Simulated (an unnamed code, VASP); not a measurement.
## Two plane-wave programs on Nb2PdSe5

```
Nb Pd Se
1.0
    -2.32993    2.32993    6.77381
     2.32993   -2.32993    6.77381
     2.32993    2.32993   -6.77381
Nb Pd Se
2 1 5
Direct
  0.75394 0.75394 0.00000
  0.24606 0.24606 0.00000
  0.00000 0.00000 0.00000
  0.50000 0.50000 0.00000
  0.85830 0.35830 0.50000
  0.35830 0.85830 0.50000
  0.14170 0.64170 0.50000
  0.64170 0.14170 0.50000
```

Change from the starting cell: species swapped into the YAl2Pd5 type (I4/mmm, No. 139).

Alike in both runs: functional PBE; k mesh 4 × 4 × 4; occupations gaussian, width 0.15 eV; no spin polarisation.

The unnamed code relaxed the structure, and its values are those at the end. VASP's run is a single point on that final structure, the one shown.

|  | VASP | unnamed code |
| --- | --- | --- |
| version | VASP 6.6.1 | unnamed code |
| potentials or method | VASP PAW PBE potentials, release 64 (Nb_sv, Pd, Se) | scalar-relativistic, plane waves, PAW |
| plane-wave cutoff (eV) | 520 | 420 |
| valence electrons in the cell | 66 | 124 |

```csv
,VASP,unnamed code,unnamed code less VASP
gap on the k mesh at the Fermi level (eV),none,none,-
pressure (GPa),0.0,0.1,+0.04
rms of the force components (eV/Å),0.012,0.011,-0.0009
```

A gap of «none» marks a metal or a gap that the smearing closes. VASP's potentials hold 66 valence electrons a cell and the unnamed code's 124, so a difference there can come from the potentials and not from the codes.

The k mesh is coarse, so the values compare programs but aren't converged.

How long it took:

|  | unnamed code | VASP |
| --- | --- | --- |
| wall time | 74 s | not given |
| run on | 1 thread | 1 core |
| processor | Intel Xeon Platinum 8375C (Ice Lake) | Intel Xeon 8259CL |
| launch command | `dft run input.yaml --threads 1 --pin off --max-ram 2560MiB --backend cpu --events-out ev --progress --plain --runs-dir out` | `mpirun -np 1 vasp_std > vasp.out` |

Each time is that of a single run on a shared host, so it is rough. The unnamed code's time covers its whole relaxation, of 7 steps. The unnamed code was a development build.
